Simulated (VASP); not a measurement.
TePt: single point with PBEsol

TePt:

```
Te Pt
1.0
     1.99537    1.15203    6.91365
    -1.99537    1.15203    6.91365
     0.00000   -2.30405    6.91365
Te Pt
2 2
Direct
  0.59429 0.59429 0.59429
  0.40571 0.40571 0.40571
  0.86844 0.86844 0.86844
  0.13156 0.13156 0.13156
```

```
Program                : VASP 6.6.1
Task                   : single point
Functional             : PBEsol
Potentials or basis    : VASP PAW PBE potentials, release 64 (Te, Pt)
Cutoff                 : 520 eV
k mesh                 : 12 × 12 × 12
Occupations            : gaussian, width 0.1 eV
Spin                   : no spin polarisation
Dipole correction      : no
Further INCAR settings : ALGO = Normal; EDIFF = 1e-06; NBANDS = 24
```

```json
{"Pressure": "-2.8 GPa", "Largest force": "0.007 eV/Å", "Band gap on the k mesh": "zero (bands 16 and 17 overlap by 2.41 eV)"}
```

Forces on the atoms (eV/Å):
```
Te   0.000  0.000 -0.007
Te   0.000  0.000  0.007
Pt   0.000  0.000 -0.005
Pt   0.000  0.000  0.005
```

Levels at points of the mesh, in eV from the Fermi level:
```csv
k point,band 14,band 15,band 16,band 17,band 18,band 19
"(0.00, 0.00, 0.00)",0.66,0.82,0.82,1.14,2.74,2.74
"(0.50, 0.00, 0.00)",-1.87,-1.74,-1.12,0.31,1.55,1.94
"(0.50, 0.50, 0.00)",-1.71,-1.57,-1.20,-1.17,2.39,3.56
"(0.50, 0.50, 0.50)",-1.53,1.19,1.19,2.14,2.14,3.21
```

Wall time 18 min on 1 thread of Intel(R) Xeon(R) Platinum 8488C (Sapphire Rapids) (shared host), peak memory 0.65 GiB.

Caveat: the PAW data sets were made with another functional, which shifts forces and pressure a little; spin-orbit coupling is left out, which moves the levels of the heavy elements.
